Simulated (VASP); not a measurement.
Wanted: the native input for a VASP 6.6.1 run.

```
Task                   : single point
Functional             : PBE
Dispersion             : D3(BJ)
Potentials or basis    : VASP PAW PBE potentials, release 64 (Al, P)
Cutoff                 : 400 eV
k mesh                 : 9 × 9 × 1
Occupations            : gaussian, width 0.05 eV
Spin                   : no spin polarisation
Dipole correction      : yes
Further INCAR settings : ALGO = Normal; EDIFF = 1e-06; NBANDS = 16; NELMDL = -8
```

The structure of AlP lies in POSCAR:

```
AlP
1.0
    3.9268568308      0.0000000000      0.0000000000
   -1.9634284154      3.4007577725      0.0000000000
    0.0000000000      0.0000000000     17.5035491357
Al P
2 2
Direct
    0.3333333333      0.6666666667      0.2570907172
    0.6666666667      0.3333333333      0.5028565635
    0.6666666667      0.3333333333      0.2571921005
    1.0000000000      0.0000000000      0.5029579468
```

This cell differs from its parent crystal: layers slid over each other.

These files were run (other wordings do the same):

INCAR

```
SYSTEM = AlP
ALGO = Normal ; DIPOL = 0.5 0.5 0.380
EDIFF = 1E-6 ; ENCUT = 400
GGA = PE ; GGA_COMPAT = .FALSE.
IDIPOL = 3 ; ISIF = 2
ISMEAR = 0 ; IVDW = 12
LASPH = .TRUE. ; LCHARG = .FALSE.
LDIPOL = .TRUE. ; LREAL = .FALSE.
LWAVE = .FALSE. ; NBANDS = 16
NELM = 120 ; NELMDL = -8
PREC = Accurate ; SIGMA = 0.05
```

KPOINTS

```
k-points
0
G
  9 9 1
  0 0 0
```

Potentials or basis: VASP PAW PBE potentials, release 64 (Al, P).

Run with:

```sh
$ cat potpaw_PBE.64/Al/POTCAR potpaw_PBE.64/P/POTCAR > POTCAR
$ mpirun -np 1 vasp_std > vasp.out
```

Results of the run:

* Largest force: 0.130 eV/Å
* Band gap on the k mesh: 2.17 eV (least direct gap 2.44 eV)
* Dispersion energy per atom: -0.163 eV

Caveat: the cell differs from its parent crystal (layers slid over each other).

It took 84 s on 1 thread of Intel Xeon 8481C (shared host), peak memory 0.29 GiB.
